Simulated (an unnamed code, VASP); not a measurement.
**One calculation of AlIn3As4, two programs**

```
Al In As
1.0
     6.06417    0.00000    0.00000
     0.00000    6.06417    0.00000
     0.00000    0.00000    6.06417
Al In As
1 3 4
Direct
  0.50000 0.50000 0.50000
  0.00000 0.00000 0.50000
  0.00000 0.50000 0.00000
  0.50000 0.00000 0.00000
  0.26104 0.26104 0.26104
  0.26104 0.73896 0.73896
  0.73896 0.26104 0.73896
  0.73896 0.73896 0.26104
```

Alike in both runs: functional PBE; k mesh 6 × 6 × 6; occupations gaussian, width 0.1 eV; no spin polarisation.

The unnamed code relaxed the structure, and its values are those at the end. VASP's run is a single point on that final structure, the one shown.

|  | VASP | unnamed code |
| --- | --- | --- |
| version | VASP 6.6.1 | unnamed code |
| potentials or method | VASP PAW PBE potentials, release 64 (Al, In_d, As) | scalar-relativistic, plane waves, PAW |
| plane-wave cutoff (eV) | 520 | 420 |
| valence electrons in the cell | 62 | 102 |

The unnamed code gave:

| Item | Value |
| --- | --- |
| pressure (GPa) | 0.0 |

Which values does VASP return?

Pressure (GPa): 0.1.

VASP's potentials hold 62 valence electrons a cell and the unnamed code's 102, so a difference there can come from the potentials and not from the codes.

Cost of the runs:

- unnamed code: 19 s of wall time on 4 threads of an Arm Neoverse V1, started by `dft run input.yaml --threads 4 --pin off --max-ram 8192MiB --backend cpu --events-out ev --progress --plain --runs-dir out`.

Each time is that of a single run on a shared host, so it is rough. The unnamed code's time covers its whole relaxation, of 2 steps. The unnamed code was a development build. These times show the scale of the cost.
